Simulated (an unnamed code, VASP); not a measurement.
InCo2 in VASP and in the unnamed code

```
In Co
1.0
    -2.34434    2.34434    2.37098
     2.34434   -2.34434    2.37098
     2.34434    2.34434   -2.37098
In Co
1 2
Direct
  0.00000 0.00000 0.00000
  0.75000 0.25000 0.50000
  0.25000 0.75000 0.50000
```

Alike in both runs: functional PBE; k mesh 14 × 14 × 14; occupations gaussian, width 0.1 eV; collinear spin.

The unnamed code relaxed the structure, and its values are those at the end. VASP's run is a single point on that final structure, the one shown.

|  | VASP | unnamed code |
| --- | --- | --- |
| version | VASP 6.6.1 | unnamed code |
| potentials or method | VASP PAW PBE potentials, release 64 (In_d, Co) | scalar-relativistic, plane waves, PAW |
| plane-wave cutoff (eV) | 520 | 420 |
| valence electrons in the cell | 31 | 47 |

```tsv
	VASP	unnamed code	unnamed code less VASP
gap on the k mesh at the Fermi level (eV)	none	none	-
pressure (GPa)	-0.1	0.0	+0.13
net moment per atom (μB)	1.00	1.01	+0.010
size of the moment on the site where the two differ most (μB)	0.07	0.04	-0.034
```

Site moments also hang on the region over which each program counts them. A gap of «none» marks a metal or a gap that the smearing closes. VASP's potentials hold 31 valence electrons a cell and the unnamed code's 47, so a difference there can come from the potentials and not from the codes.

Cost of the runs:

- unnamed code: 293 s of wall time on 1 thread of an Arm Neoverse V1, started by `dft run input.yaml --threads 1 --pin off --max-ram 2560MiB --backend cpu --events-out ev --progress --plain --runs-dir out`.

Each run was timed once on a host shared with other jobs, which can slow it. The unnamed code's time covers its whole relaxation, of 5 steps. The unnamed code was a development build.
